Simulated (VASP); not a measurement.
Input of a VASP 6.6.1 run:

The input POSCAR:

```
MoSeO
1.0
    3.0577182490      0.0000000000      0.0000000000
   -1.5288591245      2.6480616812      0.0000000000
    0.0000000000      0.0000000000     30.1549739584
Mo O Se
1 1 1
Direct
    0.3333333333      0.6666666667      0.3056664753
    0.6666666667      0.3333333333      0.3422271503
    0.6666666667      0.3333333333      0.2474810491
```

The input INCAR.step1:

```
PREC = Accurate
ENCUT = 520
ISMEAR = 0
SIGMA = 0.01
LREAL = F
LASPH = T
NELM = 80
LDIPOL = T
IDIPOL = 3
DIPOL = 0.5 0.5 0.298
NBANDS = 20
GGA = PE
ALGO = Normal
EDIFF = 1E-4
LWAVE = T
LCHARG = F
```

File INCAR.step2:

```
PREC = Accurate
ENCUT = 520
EDIFF = 1E-6
ISMEAR = 0
SIGMA = 0.01
LREAL = F
LASPH = T
NELM = 80
ALGO = Normal
ISIF = 2
LWAVE = F
LCHARG = F
LDIPOL = T
IDIPOL = 3
DIPOL = 0.5 0.5 0.298
METAGGA = R2SCAN
LMIXTAU = T
NBANDS = 20
ISTART = 1
```

The input KPOINTS:

```
regular mesh
0
Gamma
  12 12 1
```

Potentials or basis: VASP PAW PBE potentials, release 64 (Mo_sv, O, Se).

Command:

```console
$ cat potpaw_PBE.64/Mo_sv/POTCAR potpaw_PBE.64/O/POTCAR potpaw_PBE.64/Se/POTCAR > POTCAR
$ cp INCAR.step1 INCAR
$ mpirun -np 1 vasp_std > vasp.out
$ cp INCAR.step2 INCAR
$ mpirun -np 1 vasp_std > vasp.out
```

Estimate the largest force.

0.064 eV/Å.

Estimate the band gap on the k mesh.

0.88 eV (least direct gap 2.10 eV).

Forces in eV/Å, atoms in the order of the input:
```
Mo   0.000  0.000 -0.011
O    0.000  0.000  0.064
Se   0.000  0.000 -0.054
```

Caveat: the PAW data sets were made with another functional, which shifts forces and pressure a little.

The r2SCAN single point behind this (3 atoms in its input) took 4.9 min of wall time on one MPI rank of Intel Xeon 6975P-C (Granite Rapids). The host was shared, so the time is rough.
